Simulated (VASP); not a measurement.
A run of VASP 6.6.1 is set up as follows.

The input INCAR:

```
SYSTEM = SnO
ALGO = Normal
EDIFF = 1E-6
ENCUT = 600
GGA = PE
GGA_COMPAT = .False.
ISIF = 2
ISMEAR = -1
LASPH = .True.
LCHARG = .False.
LREAL = .False.
LWAVE = .False.
NBANDS = 17
NELM = 120
PREC = Accurate
SIGMA = 0.02
```

File KPOINTS:

```
k-points
0
Gamma
  8 8 8
  0 0 0
```

POSCAR

```
SnO
1.0
    3.1034067830      0.0000000000      0.0000000000
    0.0000000000      3.1034067830      0.0000000000
    0.0000000000      0.0000000000      3.0695796491
Sn O
1 1
Direct
    0.0000000000      0.0000000000      0.0000000000
    0.5000000000      0.5000000000      0.5000000000
```

Potentials or basis: VASP PAW PBE potentials, release 64 (Sn_d, O).

Run with:

```console
$ cat potpaw_PBE.64/Sn_d/POTCAR potpaw_PBE.64/O/POTCAR > POTCAR
$ mpirun -np 1 vasp_std > vasp.out
```

Q: Estimate the pressure.

A: 4.1 GPa.

Q: Estimate the band gap on the k mesh.

A: Zero (bands 10 and 11 overlap by 0.28 eV).

Stress tensor (GPa, compression positive):
```
3.75 0.00 0.00
0.00 3.75 0.00
0.00 0.00 4.78
```

Caveat: the cell differs from its parent crystal (uniaxial z strain -1.1%); the cell stands under pressure; the structure was generated, so it needn't be the stable form of SnO; semilocal functionals underestimate gaps, and a narrow one can read as zero; spin-orbit coupling is left out, which moves the levels of the heavy elements.

Timing: the PBE single point behind this (2 atoms in its input) needed 76 s of wall time on one MPI rank of Intel Xeon (Emerald Rapids). The host was shared, so the time is rough.
